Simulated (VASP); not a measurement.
# CdGaC4N4 (Cmmm) in VASP: single point with PBE

Aim: the single point of CdGaC4N4 with PBE.

Everything below comes from runs of VASP 6.6.1. Logs are shortened: lines on timing, memory, paths and dates and some standing lists are left out, and cuts for length are marked.

**1. The cell of the first run**

Symmetry: Cmmm, No. 65, orthorhombic system. Conventional cell: a = 7.302 Å, b = 8.172 Å, c = 7.302 Å, α = 90.00°, β = 90.00°, γ = 90.00°. Cd (site symmetry mmm) has 4 N at 2.10 Å within 2.8 Å. Ga (site symmetry mmm) has 4 C at 1.90 Å within 2.5 Å. Within 1.6 Å of C (site symmetry m) lie 1 N at 1.17 Å. Within 1.6 Å of N (site symmetry m) lie 1 C at 1.17 Å.

**2. Single point, PBE, collinear spin, ferromagnetic start**

INCAR

```
PREC = Accurate ; ENCUT = 520
EDIFF = 1E-7 ; ISMEAR = 0
SIGMA = 0.1 ; LREAL = F
LASPH = T ; NELM = 150
ALGO = Normal ; ISIF = 2
LWAVE = F ; LCHARG = T
ISPIN = 2 ; MAGMOM = 0 0 1 1 1 1 1 1 1 1
LORBIT = 11 ; GGA = PE
LELF = T ; LVHAR = T
NBANDS = 46
```

KPOINTS

```
regular mesh
0
Gamma
  4 4 4
```

POSCAR

```
CdGaC4N4
1.0
    3.6511458600     -4.0859031500      0.0000000000
    3.6511458600      4.0859031500      0.0000000000
    0.0000000000      0.0000000000      7.3022917300
Cd Ga C N
1 1 4 4
Direct
    0.5000000000      0.5000000000      0.5000000000
    0.0000000000      0.0000000000      0.0000000000
    0.8164036000      0.8164036000      0.8164036000
    0.1835964000      0.1835964000      0.1835964000
    0.8164036000      0.8164036000      0.1835964000
    0.1835964000      0.1835964000      0.8164036000
    0.7031083600      0.7031083600      0.7031083600
    0.2968916400      0.2968916400      0.2968916400
    0.7031083600      0.7031083600      0.2968916400
    0.2968916400      0.2968916400      0.7031083600
```

Potentials or basis: VASP PAW PBE potentials, release 64 (Cd, Ga_d, C, N).

The run is started by

```console
cat potpaw_PBE.64/Cd/POTCAR potpaw_PBE.64/Ga_d/POTCAR potpaw_PBE.64/C/POTCAR potpaw_PBE.64/N/POTCAR > POTCAR
mpirun -np 1 vasp_std > vasp.out
```

OUTCAR:

```text
PREC = Accurate
   ENCUT = 520
   EDIFF = 1E-7
   ISMEAR = 0
   LREAL = F
   LASPH = T
   NELM = 150
   ISIF = 2
   ISPIN = 2
   LORBIT = 11
   GGA = PE

 ion  position               nearest neighbor table
   1  0.500  0.500  0.500-   7 2.10   8 2.10   9 2.10  10 2.10
   2  0.000  0.000  0.000-   3 1.90   4 1.90   5 1.90   6 1.90
   3  0.816  0.816  0.816-   7 1.17   2 1.90
   4  0.184  0.184  0.184-   8 1.17   2 1.90
   5  0.816  0.816  0.184-   9 1.17   2 1.90
   6  0.184  0.184  0.816-  10 1.17   2 1.90
   7  0.703  0.703  0.703-   3 1.17   1 2.10
   8  0.297  0.297  0.297-   4 1.17   1 2.10
   9  0.703  0.703  0.297-   5 1.17   1 2.10
  10  0.297  0.297  0.703-   6 1.17   1 2.10

  LATTYP: Found a base centered orthorhombic cell.
 ALAT       =     7.3022917200
 B/A-ratio  =     1.1190742048
 C/A-ratio  =     1.0000000014

  Lattice vectors:

 A1 = (   3.6511458600,  -4.0859031500,   0.0000000000)
 A2 = (   3.6511458600,   4.0859031500,   0.0000000000)
 A3 = (   0.0000000000,   0.0000000000,   7.3022917300)

Analysis of symmetry for initial positions (statically):
=====================================================================
 Subroutine PRICEL returns:
 Original cell was already a primitive cell.

 Routine SETGRP: Setting up the symmetry group for a
 base centered orthorhombic supercell.

 Subroutine GETGRP returns: Found  8 space group operations
 (whereof  8 operations were pure point group operations)
 out of a pool of  8 trial point group operations.

The static configuration has the point symmetry D_2h.

Analysis of symmetry for dynamics (positions and initial velocities):
=====================================================================
 Subroutine PRICEL returns:
 Original cell was already a primitive cell.

 Routine SETGRP: Setting up the symmetry group for a
 base centered orthorhombic supercell.

 Subroutine GETGRP returns: Found  8 space group operations
 (whereof  8 operations were pure point group operations)
 out of a pool of  8 trial point group operations.

The dynamic configuration has the point symmetry D_2h.

Analysis of structural, dynamic, and magnetic symmetry:
=====================================================================
 Subroutine PRICEL returns:
 Original cell was already a primitive cell.

 Routine SETGRP: Setting up the symmetry group for a
 base centered orthorhombic supercell.

 Subroutine GETGRP returns: Found  8 space group operations
 (whereof  8 operations were pure point group operations)
 out of a pool of  8 trial point group operations.

The overall configuration has the point symmetry D_2h.

 Subroutine INISYM returns: Found  8 space group operations
 (whereof  8 operations are pure point group operations),
 and found     1 'primitive' translations

----------------------------------------------------------------------------------------

                                     Primitive cell

  volume of cell :     217.8745

  direct lattice vectors                    reciprocal lattice vectors
     3.651145860 -4.085903150  0.000000000     0.136943310 -0.122371966  0.000000000
     3.651145860  4.085903150  0.000000000     0.136943310  0.122371966  0.000000000
     0.000000000  0.000000000  7.302291730     0.000000000  0.000000000  0.136943310

  length of vectors
     5.479550223  5.479550223  7.302291730     0.183652847  0.183652847  0.136943310

  position of ions in fractional coordinates (direct lattice)
     0.500000000  0.500000000  0.500000000
     0.000000000  0.000000000  0.000000000
     0.816403600  0.816403600  0.816403600
     0.183596400  0.183596400  0.183596400
     0.816403600  0.816403600  0.183596400
     0.183596400  0.183596400  0.816403600
     0.703108360  0.703108360  0.703108360
     0.296891640  0.296891640  0.296891640
     0.703108360  0.703108360  0.296891640
     0.296891640  0.296891640  0.703108360

  ion indices of the primitive-cell ions
   primitive index   ion index
                 1           1
                 2           2
                 3           3
                 4           4
                 5           5
                 6           6
                 7           7
                 8           8
                 9           9
                10          10

----------------------------------------------------------------------------------------

 KPOINTS: regular mesh

Automatic generation of k-mesh.
 Grid dimensions read from file:
 generate k-points for:    4    4    4

 Generating k-lattice:

  Cartesian coordinates                     Fractional coordinates (reciprocal lattice)
     0.034235828 -0.030592991  0.000000000     0.250000000  0.000000000  0.000000000
     0.034235828  0.030592991  0.000000000     0.000000000  0.250000000  0.000000000
     0.000000000  0.000000000  0.034235827     0.000000000  0.000000000  0.250000000

  Length of vectors
     0.045913212  0.045913212  0.034235827

  Shift w.r.t. Gamma in fractional coordinates (k-lattice)
     0.000000000  0.000000000  0.000000000

 Subroutine IBZKPT returns following result:
 ===========================================

 Found     21 irreducible k-points:

 Following reciprocal coordinates:
            Coordinates               Weight
  0.000000  0.000000  0.000000      1.000000
  0.250000  0.000000  0.000000      4.000000
  0.500000  0.000000  0.000000      2.000000
  0.250000  0.250000  0.000000      2.000000
  0.500000  0.250000  0.000000      4.000000
 -0.250000  0.250000  0.000000      2.000000
[... 13 lines left out ...]
 -0.250000  0.250000  0.500000      2.000000
  0.500000  0.500000  0.500000      1.000000
   k-points           NKPTS =     21   k-points in BZ     NKDIM =     21   number of bands    NBANDS=     46
   number of dos      NEDOS =    301   number of ions     NIONS =     10
   total plane-waves  NPLWV =  95256
   dimension x,y,z NGX =    42 NGY =   42 NGZ =   54
   dimension x,y,z NGXF=    84 NGYF=   84 NGZF=  108
   ions per type =               1   1   4   4
   NGX,Y,Z   is equivalent  to a cutoff of  12.74, 12.74, 12.29 a.u.
   NGXF,Y,Z  is equivalent  to a cutoff of  25.49, 25.49, 24.59 a.u.
 SYSTEM =  unknown system
   PREC   = accura    normal or accurate (medium, high low for compatibility)
   ISTART =      0    job   : 0-new  1-cont  2-samecut
   ICHARG =      2    charge: 1-file 2-atom 10-const
   ISPIN  =      2    spin polarized calculation?
   LNONCOLLINEAR =      F non collinear calculations
   LSORBIT =      F    spin-orbit coupling
   LASPH  =      T    aspherical Exc in radial PAW
   ENCUT  =  520.0 eV  38.22 Ry    6.18 a.u.  10.19 10.19 13.58*2*pi/ulx,y,z
   NELM   =    150;   NELMIN=  2; NELMDL= -5     # of ELM steps
   EDIFF  = 0.1E-06   stopping-criterion for ELM
   LREAL  =      F    real-space projection
   EDIFFG = 0.1E-05   stopping-criterion for IOM
   NSW    =      0    number of steps for IOM
   IBRION =     -1    ionic relax: 0-MD 1-quasi-New 2-CG
   NFREE  =      0    steps in history (QN), initial steepest desc. (CG)
   ISIF   =      2    stress and relaxation
   ISYM   =      2    0-nonsym 1-usesym 2-fastsym
   POTIM  = 0.5000    time-step for ionic-motion
   TEBEG  =    0.0;   TEEND  =   0.0 temperature during run
   PSTRESS=    0.0 pullay stress
   NELECT =      61.0000    total number of electrons
   NUPDOWN=      -1.0000    fix difference up-down
   EMIN   =  10.00;   EMAX   =-10.00  energy-range for DOS
   EFERMI =   0.00;   METHOD = LEGACY
   ISMEAR =     0;   SIGMA  =   0.10  broadening in eV -4-tet -1-fermi 0-gaus
   EFERMI_NEDOS =   21; number of points for ismear=-14 and -15
   IALGO  =     38    algorithm
   IMIX   =      4    mixing-type and parameters
     AMIX     =   0.40;   BMIX     =  1.00
     AMIX_MAG =   1.60;   BMIX_MAG =  1.00
  volume/ion in A,a.u.               =      21.79       147.03
  Fermi-wavevector in a.u.,A,eV,Ry     =   1.070983  2.023865 15.605949  1.147005
  Thomas-Fermi vector in A             =   2.206710
   LORBIT       =     11    0 simple, 1 ext, 2 COOP (PROOUT), +10 PAW based schemes
   GGA     = PE    functional components
   LHFCALC =     F    Hartree Fock is set to
   AEXX    =    0.0000 exact exchange contribution
   IVDW    =     0    specifies the selected vdW correction
   LEPSILON=     F    determine dielectric tensor
   LRPA    =     F    only Hartree local field effects (RPA)
 spin polarized calculation
 Gauss-broadening in eV      SIGMA  =   0.10
  energy-cutoff  :      520.00
  volume of cell :      217.87
 maximum number of plane-waves:      5910
 NGX is ok and might be reduce to    42

 number of electron      61.0000003 magnetization       0.8999869

 Free energy of the ion-electron system (eV)
  ---------------------------------------------------
  ext. energy  EPLUGINS =         0.00000000
  ---------------------------------------------------
  free energy    TOTEN  =       -67.01134922 eV

  energy without entropy =      -67.00356640  energy(sigma->0) =      -67.00745781

 E-fermi :   0.1514     XC(G=0):  -6.9928

 val. band max:        0.1139062589   @ k =  -0.2500   0.2500   0.0000
 cond. band min:       0.3037610049   @ k =   0.0000   0.0000   0.2500
 fundamental gap:      0.1898547459
 Fermi energy:         0.1514322137

 spin component 1

 k-point     1 :       0.0000    0.0000    0.0000
  band No.  band energies     occupation
      1     -18.8605      1.00000
      2     -18.6766      1.00000
      3     -18.6548      1.00000
      4     -18.6103      1.00000
      5     -15.4162      1.00000
      6     -15.3834      1.00000
[... 34 lines left out ...]
     41       5.3507      0.00000
     42       5.8276      0.00000
[... 858 lines left out ...]
      1     -18.7648      1.00000
      2     -18.7288      1.00000
      3     -18.6626      1.00000
      4     -18.6435      1.00000
      5     -15.4155      1.00000
      6     -15.3798      1.00000
[... 34 lines left out ...]
     41       4.9146      0.00000
     42       5.9945      0.00000
 Fermi energy:         0.1514322137

 spin component 2

 k-point     1 :       0.0000    0.0000    0.0000
  band No.  band energies     occupation
      1     -18.7988      1.00000
      2     -18.6157      1.00000
      3     -18.5937      1.00000
      4     -18.5492      1.00000
      5     -15.4001      1.00000
      6     -15.3258      1.00000
[... 34 lines left out ...]
     41       5.5465      0.00000
     42       5.8442      0.00000
[... 858 lines left out ...]
      1     -18.7027      1.00000
      2     -18.6682      1.00000
      3     -18.6016      1.00000
      4     -18.5825      1.00000
      5     -15.3994      1.00000
      6     -15.3221      1.00000
[... 34 lines left out ...]
     41       4.9254      0.00000
     42       6.2067      0.00000
 [bands above 42 left out]

------------------------ aborting loop because EDIFF is reached ----------------------------------------

  FORCE on cell =-STRESS in cart. coord.  units (eV):
  Direction    XX          YY          ZZ          XY          YZ          ZX
  --------------------------------------------------------------------------------------
  -------------------------------------------------------------------------------------
  Total       17.7643149     -0.0374493     17.7482461     -0.0000000      0.0000000      0.0000000
  in kB      130.6329158     -0.2753900    130.5147510     -0.0000000      0.0000000      0.0000000
  external PRESSURE =      86.9574256 kB  Pullay stress =       0.0000000 kB

 VOLUME and BASIS-vectors are now :
 -----------------------------------------------------------------------------
  energy-cutoff  :      520.00
  volume of cell :      217.87
      direct lattice vectors                 reciprocal lattice vectors
     3.651145860 -4.085903150  0.000000000     0.136943310 -0.122371966  0.000000000
     3.651145860  4.085903150  0.000000000     0.136943310  0.122371966  0.000000000
     0.000000000  0.000000000  7.302291730     0.000000000  0.000000000  0.136943310

 POSITION                                       TOTAL-FORCE (eV/Angst)
 -----------------------------------------------------------------------------------
      3.65115      0.00000      3.65115         0.000000      0.000000     -0.000000
      0.00000      0.00000      0.00000         0.000000     -0.000000     -0.000000
      5.96162      0.00000      5.96162        -1.368174      0.000000     -1.361184
      1.34067      0.00000      1.34067         1.368174      0.000000      1.361184
      5.96162      0.00000      1.34067        -1.368174      0.000000      1.361184
      1.34067      0.00000      5.96162         1.368174      0.000000     -1.361184
      5.13430      0.00000      5.13430         0.888409      0.000000      0.866136
      2.16799      0.00000      2.16799        -0.888409      0.000000     -0.866136
      5.13430      0.00000      2.16799         0.888409      0.000000     -0.866136
      2.16799      0.00000      5.13430        -0.888409      0.000000      0.866136
 -----------------------------------------------------------------------------------
    total drift:                                0.000000      0.000000     -0.000000

  FREE ENERGIE OF THE ION-ELECTRON SYSTEM (eV)
  ---------------------------------------------------
  free  energy   TOTEN  =       -67.0113492237 eV

  energy  without entropy=      -67.0035663964  energy(sigma->0) =      -67.00745781

 total charge

# of ion       s       p       d       tot
------------------------------------------
    1        0.379   0.360   9.649  10.388
    2        0.770   1.102  10.226  12.097
    3        0.972   1.660   0.000   2.632
    4        0.972   1.660   0.000   2.632
    5        0.972   1.660   0.000   2.632
    6        0.972   1.660   0.000   2.632
    7        1.307   2.591   0.000   3.898
    8        1.307   2.591   0.000   3.898
    9        1.307   2.591   0.000   3.898
   10        1.307   2.591   0.000   3.898
--------------------------------------------------
tot         10.265  18.466  19.875  48.606

 magnetization (x)

# of ion       s       p       d       tot
------------------------------------------
    1       -0.001   0.005   0.004   0.007
    2        0.010   0.196  -0.004   0.203
    3       -0.003  -0.003   0.000  -0.006
    4       -0.003  -0.003   0.000  -0.006
    5       -0.003  -0.003   0.000  -0.006
    6       -0.003  -0.003   0.000  -0.006
    7        0.001   0.054   0.000   0.056
    8        0.001   0.054   0.000   0.056
    9        0.001   0.054   0.000   0.056
   10        0.001   0.054   0.000   0.056
--------------------------------------------------
tot          0.004   0.406   0.000   0.410
```

Run time: 11 min. Hardware: 1 thread of Intel Xeon 8481C, shared host; peak memory 0.56 GiB.

What came out:

- Free energy: -67.0113 eV
- Pressure: 8.7 GPa
- Largest force: 1.930 eV/Å
- Net moment: 0.90 μB per cell
- Site moments: Cd +0.01; Ga +0.20; C -0.01; N +0.06 μB
- Valence electrons inside the program's atomic spheres: Cd 10.39; Ga 12.10; C 2.63; N 3.90

Forces on the atoms (eV/Å):
```
Cd   0.000  0.000  0.000
Ga   0.000  0.000  0.000
C   -1.368  0.000 -1.361
C    1.368  0.000  1.361
C   -1.368  0.000  1.361
C    1.368  0.000 -1.361
N    0.888  0.000  0.866
N   -0.888  0.000 -0.866
N    0.888  0.000 -0.866
N   -0.888  0.000  0.866
```

Stress tensor (GPa, compression positive):
```
13.06  0.00  0.00
 0.00 -0.03  0.00
 0.00  0.00 13.05
```

Caveat: the stress differs along the axes, from -0 to 13 GPa; a moment this small can come from the mesh or the smearing; forces of over 1 eV/Å act on the atoms, so gaps and moduli don't describe the material at rest.
